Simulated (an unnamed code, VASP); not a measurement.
One calculation of MgO, two programs

The input POSCAR:

```
MgO
1.0
   -0.1005003632      2.0530788486      2.0530788486
    2.0530788486     -0.1005003632      2.0530788486
    2.0530788486      2.0530788486     -0.1005003632
Mg O
1 1
Direct
    0.0000000000      0.0000000000      0.0000000000
    0.5000000000      0.5000000000      0.5000000000
```

The input INCAR.step1:

```
ALGO = Normal
EDIFF = 1E-5
ENCUT = 920
GGA = PE
GGA_COMPAT = F
ISMEAR = 0
LASPH = T
LCHARG = F
LREAL = F
LWAVE = T
NBANDS = 15
NELM = 120
PREC = Accurate
SIGMA = 0.05
```

Contents of INCAR.step2:

```
ALGO = Normal
EDIFF = 1E-6
ENCUT = 920
GGA_COMPAT = F
ISIF = 2
ISMEAR = 0
ISTART = 1
LASPH = T
LCHARG = F
LMIXTAU = T
LREAL = F
LWAVE = F
METAGGA = R2SCAN
NBANDS = 15
NELM = 120
PREC = Accurate
SIGMA = 0.05
```

File KPOINTS:

```
k-points
0
Gamma
  10 10 10
```

Input for the unnamed code:

```yaml
crystal:
  lattice:
    - [-0.1005003632, 2.0530788486, 2.0530788486]
    - [2.0530788486, -0.1005003632, 2.0530788486]
    - [2.0530788486, 2.0530788486, -0.1005003632]
  atoms:
    - { symbol: Mg, position: [0.0, 0.0, 0.0] }
    - { symbol: O, position: [0.5, 0.5, 0.5] }
basis:
  ecutwfc: 500
kpoints:
  mp_grid: { grid: [10, 10, 10] }
hamiltonian:
  xc: r2scan
scf:
  occupations: { method: gaussian, width: 0.05 }
output:
  forces: true
  stress: true
  eigenvalues: true
```

Alike in both runs: task single point; functional r2SCAN; k mesh 10 × 10 × 10; occupations gaussian, width 0.05 eV; no spin polarisation.

|  | VASP | unnamed code |
| --- | --- | --- |
| version | VASP 6.6.1 | unnamed code |
| potentials or method | VASP PAW PBE potentials, release 64 (Mg_sv, O) | scalar-relativistic, plane waves, PAW |
| plane-wave cutoff (eV) | 920 | 500 |
| valence electrons in the cell | 16 | 16 |

VASP gave:

* gap on the k mesh at the Fermi level (eV): 5.28
* least direct gap on the mesh (eV): 5.28
* pressure (GPa): 0.6
* traceless stress, the component that is largest in VASP (GPa): 6.72

Task: What did the unnamed code give for the same quantities?

Result: gap on the k mesh at the Fermi level (eV): 5.27; least direct gap on the mesh (eV): 5.27; pressure (GPa): 0.1; traceless stress, the component that is largest in VASP (GPa): 6.76.

VASP's potentials were made for PBE, not for r2SCAN. The functional is the same, so the differences come from potentials, cutoffs and numerics.

Run times:

|  | unnamed code | VASP |
| --- | --- | --- |
| wall time | 3.8 s | not given |
| run on | 1 thread | 1 core |
| processor | Arm Neoverse V1 | Intel Xeon Platinum 8175M (Skylake/Cascade Lake) |
| launch command | `dft run input.yaml --threads 1 --pin off --max-ram 2560MiB --backend cpu --events-out ev --progress --plain --runs-dir out` | `mpirun -np 1 vasp_std > vasp.out` |

Each run was timed once on a shared host, so it is rough. A run may also have computed things that aren't shown. The unnamed code was a development build. These times show the scale of the cost.
